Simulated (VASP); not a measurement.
Set up this calculation in VASP 6.6.1, as the native input.

```yaml
Task: single point
Functional: PBE
Potentials_or_basis: VASP PAW PBE potentials, release 64 (Ta_pv, N)
Cutoff: 520 eV
k_mesh: 9 × 9 × 8
Occupations: gaussian, width 0.15 eV
Spin: no spin polarisation
Dipole_correction: no
Further_INCAR_settings: ALGO = Normal; EDIFF = 1e-06; NBANDS = 50
```

The structure of Ta2N lies in POSCAR:

```
Ta2N
1.0
    5.2449680988      0.0000000000      0.0000000000
   -2.6224840494      4.5422756157      0.0000000000
    0.0000000000      0.0000000000      5.0870945591
Ta N
6 3
Direct
    0.6905948076      0.6905948076      0.7528547364
    0.0000000000      0.3094051924      0.7528547364
    0.3094051924      0.0000000000      0.7528547364
    0.3094051924      0.3094051924      0.2471452636
    0.0000000000      0.6905948076      0.2471452636
    0.6905948076      0.0000000000      0.2471452636
    0.6666666667      0.3333333333      0.5000000000
    0.3333333333      0.6666666667      0.5000000000
    0.0000000000      0.0000000000      0.0000000000
```

This cell differs from its parent crystal: atoms shifted along a free coordinate, c/a of the conventional cell at fixed volume 0.9699.

One way to write it, as run:

INCAR

```
PREC     = Accurate       # precision mode
ENCUT    = 520            # plane-wave cutoff, eV
EDIFF    = 1E-6           # SCF threshold, eV
ISMEAR   = 0              # smearing method
SIGMA    = 0.15           # smearing width, eV
LREAL    = False          # projectors in reciprocal space
LASPH    = True           # aspherical terms in the spheres
NELM     = 60             # most SCF steps
ALGO     = Normal         # electronic algorithm
ISIF     = 2              # what is computed and relaxed
LWAVE    = False          # write WAVECAR
LCHARG   = True           # write CHGCAR
GGA      = PE             # functional
LELF     = True           # ELF
LVHAR    = True         
NBANDS   = 50             # bands
```

KPOINTS

```
Automatic mesh
0
Gamma
  9 9 8
```

Potentials or basis: VASP PAW PBE potentials, release 64 (Ta_pv, N).

Command:

```bash
$ cat potpaw_PBE.64/Ta_pv/POTCAR potpaw_PBE.64/N/POTCAR > POTCAR
$ mpirun -np 1 vasp_std > vasp.out
```

Results of the run:

- Pressure: 6.2 GPa
- Largest force: 3.874 eV/Å
- Band gap on the k mesh: zero (an odd number of electrons rules out a gap without spin polarisation)

Caveat: the stress differs along the axes, from -3 to 11 GPa; spin-orbit coupling is left out, which moves the levels of the heavy elements; forces of over 1 eV/Å act on the atoms, so gaps and moduli don't describe the material at rest.

It took 9.9 min on 1 thread of Intel Xeon 8259CL (shared host), peak memory 0.48 GiB.
